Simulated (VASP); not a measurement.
## Cr: single point with LDA

Cr:

```
CELL_PARAMETERS angstrom
-1.39425 1.39425 1.39425
1.39425 -1.39425 1.39425
1.39425 1.39425 -1.39425
ATOMIC_POSITIONS crystal
Cr 0.00000 0.00000 0.00000
```

```yaml
Program: VASP 6.6.1
Task: single point
Functional: LDA
Potentials_or_basis: VASP PAW LDA potentials, release 64 (Cr_pv)
Cutoff: 500 eV
k_mesh: 3 × 3 × 3
Occupations: fermi-dirac, width 0.1 eV
Spin: no spin polarisation
Dipole_correction: no
Further_INCAR_settings: ALGO = Normal; EDIFF = 1e-06; NBANDS = 12
```

| Property | Result |
| --- | --- |
| Pressure | 14.7 GPa |
| Band gap on the k mesh | zero (band 6 reaches 12.08 eV, above the bottom of band 7 at 10.49 eV) |

Levels at points of the mesh, in eV from the Fermi level:
| k point | band 2 | band 3 | band 4 | band 5 | band 6 | band 7 | band 8 | band 9 | band 10 | band 11 |
| --- | --- | --- | --- | --- | --- | --- | --- | --- | --- | --- |
| (0.00, 0.00, 0.00) | -42.86 | -42.86 | -8.31 | -1.55 | -1.55 | -1.55 | 0.62 | 0.62 | 4.58 | 22.55 |

Run time: 2.6 s on 1 thread of Intel Xeon 8259CL, on a shared host, peak memory 0.11 GiB.

Caveat: the k points lie up to 1.06 Å⁻¹ apart; the run has no spin polarisation. Spin polarisation is off, so any magnetic state and its effect on volume and gap are missing.
